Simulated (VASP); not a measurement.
A run of VASP 6.6.1 is set up as follows.

Contents of INCAR:

```
  ALGO = Normal
  EDIFF = 1E-6
  EDIFFG = -0.01
  ENCUT = 600
  GGA = PE
  IBRION = 2
  ISIF = 3
  ISMEAR = 0
  LASPH = T
  LCHARG = F
  LREAL = F
  LWAVE = F
  NELM = 60
  NSW = 100
  PREC = Accurate
  SIGMA = 0.1
```

Contents of KPOINTS:

```
k-points
0
Gamma
  12 12 8
```

POSCAR

```
NbI
1.0
    4.7545349301      0.0000000000      0.0000000000
   -2.3772674651      4.1175480327      0.0000000000
    0.0000000000      0.0000000000      5.7825518284
Nb I
2 2
Direct
    0.3333333333      0.6666666667      0.2500000000
    0.6666666667      0.3333333333      0.7500000000
    0.3333333333      0.6666666667      0.7500000000
    0.6666666667      0.3333333333      0.2500000000
```

Potentials or basis: VASP PAW PBE potentials, release 64 (Nb_sv, I).

The run is started by

```bash
$ cat potpaw_PBE.64/Nb_sv/POTCAR potpaw_PBE.64/I/POTCAR > POTCAR
$ mpirun -np 1 vasp_std > vasp.out
```

(1) Estimate the band gap on the k mesh.

(2) Predict the space group after relaxing (to 0.1 Å).

(3) Predict the relaxed cell.

## Answers

(1) zero (bands 20 and 21 overlap by 0.72 eV).

(2) P6_3/mmc (No. 194).

(3) a = 4.749 Å, b = 4.749 Å, c = 5.775 Å, α = 90.00°, β = 90.00°, γ = 120.00°.

Caveat: spin-orbit coupling is left out, which moves the levels of the heavy elements.

Run time: the PBE cell relaxation behind this (4 atoms in its input) took 7.7 min of wall time on one MPI rank of Intel Xeon 6975P-C (Granite Rapids). The host was shared with other jobs.
